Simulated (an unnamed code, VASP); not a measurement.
Two plane-wave programs on Mo

```
Mo
1.0
     3.12931    0.00000    0.00000
     0.00000    3.12931    0.00000
     0.00000    0.00000   25.95257
Mo
8
Direct
  0.50000 0.50000 0.29549
  0.00000 0.00000 0.34772
  0.50000 0.50000 0.41089
  0.00000 0.00000 0.46881
  0.50000 0.50000 0.53119
  0.00000 0.00000 0.58911
  0.50000 0.50000 0.65228
  0.00000 0.00000 0.70451
```

Alike in both runs: functional PBEsol; k mesh 11 × 11 × 1; occupations gaussian, width 0.1 eV; no spin polarisation.

The unnamed code relaxed the structure, and its values are those at the end. VASP's run is a single point on that final structure, the one shown.

```csv
,VASP,unnamed code
version,VASP 6.6.1,unnamed code
potentials or method,"VASP PAW PBE potentials, release 64 (Mo_sv)","scalar-relativistic, plane waves, PAW"
plane-wave cutoff (eV),520,420
valence electrons in the cell,112,112
```

|  | VASP | unnamed code | unnamed code less VASP |
| --- | --- | --- | --- |
| gap on the k mesh at the Fermi level (eV) | none | none | - |
| rms of the force components (eV/Å) | 0.013 | 0.002 | -0.0108 |

VASP's potentials were made for PBE, not for PBEsol. A gap of «none» marks a metal or a gap that the smearing closes. With one functional, cell and mesh, what is left measures potentials, basis and numerics. The unnamed code's warnings: xc potential rough in thin density.

Cost of the runs:

|  | unnamed code | VASP |
| --- | --- | --- |
| wall time | 200 s | not given |
| run on | 1 thread | 1 core |
| processor | Intel Xeon Platinum 8259CL (Skylake/Cascade Lake) | AMD EPYC 9R14 (Zen 4) |
| launch command | `dft run input.yaml --threads 1 --pin off --max-ram 2560MiB --backend cpu --events-out ev --progress --plain --runs-dir out` | `mpirun -np 1 vasp_std > vasp.out` |

Each run was timed once on a shared host, so it is rough. The unnamed code's time covers its whole relaxation, of 5 steps. The unnamed code was a development build. These times show the scale of the cost.
